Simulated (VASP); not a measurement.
# AlCo (Cmmm) in VASP: a series of runs, part 2 of 2

VASP 6.6.1. The steps go on from the part before.

## 3. Single point, PBEsol (atoms displaced along a vibrational mode)

The input, INCAR:

```
PREC     = Accurate       # precision mode
ENCUT    = 520            # plane-wave cutoff, eV
EDIFF    = 1E-6           # SCF threshold, eV
ISMEAR   = 0              # smearing method
SIGMA    = 0.15           # smearing width, eV
LREAL    = False          # projectors in reciprocal space
LASPH    = True           # aspherical terms in the spheres
NELM     = 60             # most SCF steps
ALGO     = Fast           # electronic algorithm
ISIF     = 2              # what is computed and relaxed
LWAVE    = False          # write WAVECAR
LCHARG   = True           # write CHGCAR
GGA      = PS             # functional
LELF     = True           # ELF
LVHAR    = True         
NBANDS   = 20             # bands
```

The input, KPOINTS:

```
regular mesh
0
Gamma
  22 16 16
```

The input, POSCAR:

```
AlCo
1.0
   -2.8225855360      0.0000000000      0.0000000000
    0.0000000000      2.8225855360      2.8225855360
    0.0000000000      2.8225855360     -2.8225855360
Al Co
2 2
Direct
    0.0000000000     -0.0276239311      0.0276239311
    0.0000000000      0.5276239311      0.4723760689
    0.5000000000      0.4667857718     -0.0332142282
    0.5000000000      0.0332142282      0.5332142282
```

Potentials or basis: VASP PAW PBE potentials, release 64 (Al, Co).

The run is started by

```console
cat potpaw_PBE.64/Al/POTCAR potpaw_PBE.64/Co/POTCAR > POTCAR
mpirun -np 1 vasp_std > vasp.out
```

OUTCAR:

```text
PREC = Accurate
   ENCUT = 520
   EDIFF = 1E-6
   ISMEAR = 0
   LREAL = False
   LASPH = True
   NELM = 60
   ISIF = 2
   GGA = PS

 ion  position               nearest neighbor table
   1  0.000  0.972  0.028-   3 2.44   4 2.44   3 2.44   4 2.44   4 2.47   4 2.47   3 2.47   3 2.47
                             2 2.51   2 2.84   2 2.84   2 3.13
   2  0.000  0.528  0.472-   3 2.44   4 2.44   3 2.44   4 2.44   4 2.47   4 2.47   3 2.47   3 2.47
                             1 2.51   1 2.84   1 2.84   1 3.13
   3  0.500  0.467  0.967-   1 2.44   2 2.44   1 2.44   2 2.44   4 2.45   1 2.47   2 2.47   2 2.47
                             1 2.47   4 2.85   4 2.85
   4  0.500  0.033  0.533-   1 2.44   2 2.44   1 2.44   2 2.44   3 2.45   1 2.47   2 2.47   1 2.47
                             2 2.47   3 2.85   3 2.85

  LATTYP: Found a simple tetragonal cell.
 ALAT       =     3.9917387460
 C/A-ratio  =     0.7071067812

  Lattice vectors:

 A1 = (   0.0000000000,   2.8225855360,   2.8225855360)
 A2 = (   0.0000000000,   2.8225855360,  -2.8225855360)
 A3 = (  -2.8225855360,   0.0000000000,   0.0000000000)

Analysis of symmetry for initial positions (statically):
=====================================================================
 Subroutine PRICEL returns:
 Original cell was already a primitive cell.

 Routine SETGRP: Setting up the symmetry group for a
 simple tetragonal supercell.

 Subroutine GETGRP returns: Found  8 space group operations
 (whereof  4 operations were pure point group operations)
 out of a pool of 16 trial point group operations.

The static configuration has the point symmetry C_2v.
 The point group associated with its full space group is D_2h.

Analysis of symmetry for dynamics (positions and initial velocities):
=====================================================================
 Subroutine PRICEL returns:
 Original cell was already a primitive cell.

 Routine SETGRP: Setting up the symmetry group for a
 simple tetragonal supercell.

 Subroutine GETGRP returns: Found  8 space group operations
 (whereof  4 operations were pure point group operations)
 out of a pool of 16 trial point group operations.

The dynamic configuration has the point symmetry C_2v.
 The point group associated with its full space group is D_2h.

 Subroutine INISYM returns: Found  8 space group operations
 (whereof  4 operations are pure point group operations),
 and found     1 'primitive' translations

----------------------------------------------------------------------------------------

                                     Primitive cell

  volume of cell :      44.9750

  direct lattice vectors                    reciprocal lattice vectors
    -2.822585536  0.000000000  0.000000000    -0.354285100  0.000000000  0.000000000
     0.000000000  2.822585536  2.822585536     0.000000000  0.177142550  0.177142550
     0.000000000  2.822585536 -2.822585536     0.000000000  0.177142550 -0.177142550

  length of vectors
     2.822585536  3.991738746  3.991738746     0.354285100  0.250517397  0.250517397

  position of ions in fractional coordinates (direct lattice)
     0.000000000  0.972376069  0.027623931
     0.000000000  0.527623931  0.472376069
     0.500000000  0.466785772  0.966785772
     0.500000000  0.033214228  0.533214228

  ion indices of the primitive-cell ions
   primitive index   ion index
[... 24 lines left out ...]
     0.000000000  0.000000000  0.000000000

 Subroutine IBZKPT returns following result:
 ===========================================

 Found    876 irreducible k-points:

 Following reciprocal coordinates:
            Coordinates               Weight
  0.000000  0.000000  0.000000      1.000000
  0.045455  0.000000  0.000000      2.000000
  0.090909  0.000000  0.000000      2.000000
  0.136364  0.000000  0.000000      2.000000
  0.181818  0.000000  0.000000      2.000000
  0.227273  0.000000  0.000000      2.000000
[... 16 lines left out ...]
  0.454545  0.062500  0.000000      8.000000
  0.500000  0.062500  0.000000      4.000000
 [... further k-points ...]
   k-points           NKPTS =    876   k-points in BZ     NKDIM =    876   number of bands    NBANDS=     20
   number of dos      NEDOS =    301   number of ions     NIONS =      4
   total plane-waves  NPLWV =  21600
   dimension x,y,z NGX =    24 NGY =   30 NGZ =   30
   dimension x,y,z NGXF=    48 NGYF=   60 NGZF=   60
   ions per type =               2   2
   NGX,Y,Z   is equivalent  to a cutoff of  14.14, 12.49, 12.49 a.u.
   NGXF,Y,Z  is equivalent  to a cutoff of  28.27, 24.99, 24.99 a.u.
 SYSTEM =  unknown system
   PREC   = accura    normal or accurate (medium, high low for compatibility)
   ISTART =      0    job   : 0-new  1-cont  2-samecut
   ICHARG =      2    charge: 1-file 2-atom 10-const
   ISPIN  =      1    spin polarized calculation?
   LNONCOLLINEAR =      F non collinear calculations
   LSORBIT =      F    spin-orbit coupling
   LASPH  =      T    aspherical Exc in radial PAW
   ENCUT  =  520.0 eV  38.22 Ry    6.18 a.u.   5.25  7.42  7.42*2*pi/ulx,y,z
   NELM   =     60;   NELMIN=  2; NELMDL= -5     # of ELM steps
   EDIFF  = 0.1E-05   stopping-criterion for ELM
   LREAL  =      F    real-space projection
   EDIFFG = 0.1E-04   stopping-criterion for IOM
   NSW    =      0    number of steps for IOM
   IBRION =     -1    ionic relax: 0-MD 1-quasi-New 2-CG
   NFREE  =      0    steps in history (QN), initial steepest desc. (CG)
   ISIF   =      2    stress and relaxation
   ISYM   =      2    0-nonsym 1-usesym 2-fastsym
   POTIM  = 0.5000    time-step for ionic-motion
   TEBEG  =    0.0;   TEEND  =   0.0 temperature during run
   PSTRESS=    0.0 pullay stress
   NELECT =      24.0000    total number of electrons
   NUPDOWN=      -1.0000    fix difference up-down
   EMIN   =  10.00;   EMAX   =-10.00  energy-range for DOS
   EFERMI =   0.00;   METHOD = LEGACY
   ISMEAR =     0;   SIGMA  =   0.15  broadening in eV -4-tet -1-fermi 0-gaus
   EFERMI_NEDOS =   21; number of points for ismear=-14 and -15
   IALGO  =     68    algorithm
   IMIX   =      4    mixing-type and parameters
     AMIX     =   0.40;   BMIX     =  1.00
     AMIX_MAG =   1.60;   BMIX_MAG =  1.00
  volume/ion in A,a.u.               =      11.24        75.88
  Fermi-wavevector in a.u.,A,eV,Ry     =   1.327868  2.509306 23.990236  1.763233
  Thomas-Fermi vector in A             =   2.457148
   LORBIT       =      0    0 simple, 1 ext, 2 COOP (PROOUT), +10 PAW based schemes
   GGA     = PS    functional components
   LHFCALC =     F    Hartree Fock is set to
   AEXX    =    0.0000 exact exchange contribution
   IVDW    =     0    specifies the selected vdW correction
   LEPSILON=     F    determine dielectric tensor
   LRPA    =     F    only Hartree local field effects (RPA)
 non-spin polarized calculation
 RMM-DIIS sequential band-by-band and
 Gauss-broadening in eV      SIGMA  =   0.15
  energy-cutoff  :      520.00
  volume of cell :       44.98
 maximum number of plane-waves:      1248
 NGX is ok and might be reduce to    24
   NGX = 11   NGY = 15   NGZ = 15

 number of electron      23.9999978 magnetization

 Free energy of the ion-electron system (eV)
  ---------------------------------------------------
  ext. energy  EPLUGINS =         0.00000000
  ---------------------------------------------------
  free energy    TOTEN  =       -25.78052449 eV

  energy without entropy =      -25.75515353  energy(sigma->0) =      -25.76783901

 E-fermi :  10.8134     XC(G=0): -12.5227

 val. band max:       10.8128569761   @ k =   0.0455   0.2500   0.1250
 cond. band min:      10.8138979353   @ k =   0.5000  -0.1250   0.4375
 fundamental gap:      0.0010409591
 Fermi energy:        10.8134055047

 k-point     1 :       0.0000    0.0000    0.0000
  band No.  band energies     occupation
      1      -0.4429      2.00000
      2       5.5306      2.00000
      3       7.5250      2.00000
      4       7.7377      2.00000
      5       7.8272      2.00000
      6       7.9829      2.00000
[... 541 lines left out ...]
     19      16.5314      0.00000
     20      19.1991      0.00000

 [... further k-points ...]
[... 5 lines left out ...]
  --------------------------------------------------------------------------------------
  -------------------------------------------------------------------------------------
  Total       -0.5749430      0.9162784      2.4248320      0.0000000      0.0000000      0.0000000
  in kB      -20.4816066     32.6412428     86.3815333      0.0000000      0.0000000      0.0000000
  external PRESSURE =      32.8470565 kB  Pullay stress =       0.0000000 kB

 VOLUME and BASIS-vectors are now :
 -----------------------------------------------------------------------------
  energy-cutoff  :      520.00
  volume of cell :       44.98
      direct lattice vectors                 reciprocal lattice vectors
    -2.822585536  0.000000000  0.000000000    -0.354285100  0.000000000  0.000000000
     0.000000000  2.822585536  2.822585536     0.000000000  0.177142550  0.177142550
     0.000000000  2.822585536 -2.822585536     0.000000000  0.177142550 -0.177142550

 POSITION                                       TOTAL-FORCE (eV/Angst)
 -----------------------------------------------------------------------------------
      0.00000      2.82259      2.66664         0.000000      0.000000      0.819405
      0.00000      2.82259      0.15594         0.000000      0.000000     -0.819405
     -1.41129      4.04638     -1.41129         0.000000      1.518546      0.000000
     -1.41129      1.59879     -1.41129         0.000000     -1.518546      0.000000
 -----------------------------------------------------------------------------------
    total drift:                               -0.000000      0.000000      0.000000

  FREE ENERGIE OF THE ION-ELECTRON SYSTEM (eV)
  ---------------------------------------------------
  free  energy   TOTEN  =       -25.7805244943 eV

  energy  without entropy=      -25.7551535342  energy(sigma->0) =      -25.76783901
```

Wall time 22 min (1 thread of Oxide Virtual Turin-like, shared host); peak memory 0.71 GiB.

Results:

| Property | Result |
| --- | --- |
| Free energy | -25.7805 eV |
| Pressure | 3.3 GPa |
| Largest force | 1.519 eV/Å |
| Band gap on the k mesh | zero (bands 12 and 13 overlap by 1.05 eV) |

Forces on the atoms (eV/Å):
```
Al   0.000  0.000  0.819
Al   0.000  0.000 -0.819
Co   0.000  1.519  0.000
Co   0.000 -1.519  0.000
```

Levels at points of the mesh, in eV from the Fermi level:
```tsv
k point	band 10	band 11	band 12	band 13	band 14	band 15
(0.00, 0.00, 0.00)	-0.81	-0.68	-0.38	-0.37	2.03	3.49
(0.50, 0.00, 0.00)	-0.23	-0.11	0.18	2.47	2.67	2.82
(0.00, 0.50, 0.00)	-1.29	-1.07	-0.89	0.91	1.82	3.48
(0.50, 0.50, 0.00)	-0.99	-0.95	-0.02	0.28	0.47	5.10
(0.00, 0.50, 0.50)	-1.44	-0.63	-0.60	0.07	0.11	8.47
(0.50, 0.50, 0.50)	-1.43	-1.24	-0.85	-0.12	-0.12	2.36
```

Caveat: the cell differs from its parent crystal (atoms displaced along a vibrational mode); the stress differs along the axes, from -2 to 9 GPa; the PAW data sets were made with another functional, which shifts forces and pressure a little; the run has no spin polarisation.
